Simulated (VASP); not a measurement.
**Tl: single point with PBEsol+D4**

Tl:

```
Tl
1.0
    -1.89412    1.89412    1.89412
     1.89412   -1.89412    1.89412
     1.89412    1.89412   -1.89412
Tl
1
Direct
  0.00000 0.00000 0.00000
```

This isn't the form of Tl at room conditions, which is hcp.

```json
{
 "Program": "VASP 6.6.1",
 "Task": "single point",
 "Functional": "PBEsol",
 "Dispersion": "D4",
 "Potentials or basis": "VASP PAW PBE potentials, release 64 (Tl_d)",
 "Cutoff": "500 eV",
 "k mesh": "10 × 10 × 10, shifted",
 "Occupations": "gaussian, width 0.1 eV",
 "Spin": "non-collinear spin, zero start, spin-orbit coupling",
 "Starting moments": "[[0.0, 0.0, 0.0]] μB",
 "Dipole correction": "no",
 "Further INCAR settings": "ALGO = Normal; EDIFF = 1e-06; NBANDS = 24"
}
```

```
Pressure                                              : 0.2 GPa
Net moment                                            : 0.00 μB per cell
Valence electrons inside the program's atomic spheres : Tl 11.23
Dispersion energy per atom                            : -0.230 eV
```

Moments on the atoms (μB; x, y, z):
```
Tl  0.00 0.00 0.00
```

It took 30 s on 1 thread of Oxide Virtual Turin-like Processor (shared host), peak memory 0.18 GiB.

Caveat: the PAW data sets were made with another functional, which shifts forces and pressure a little.
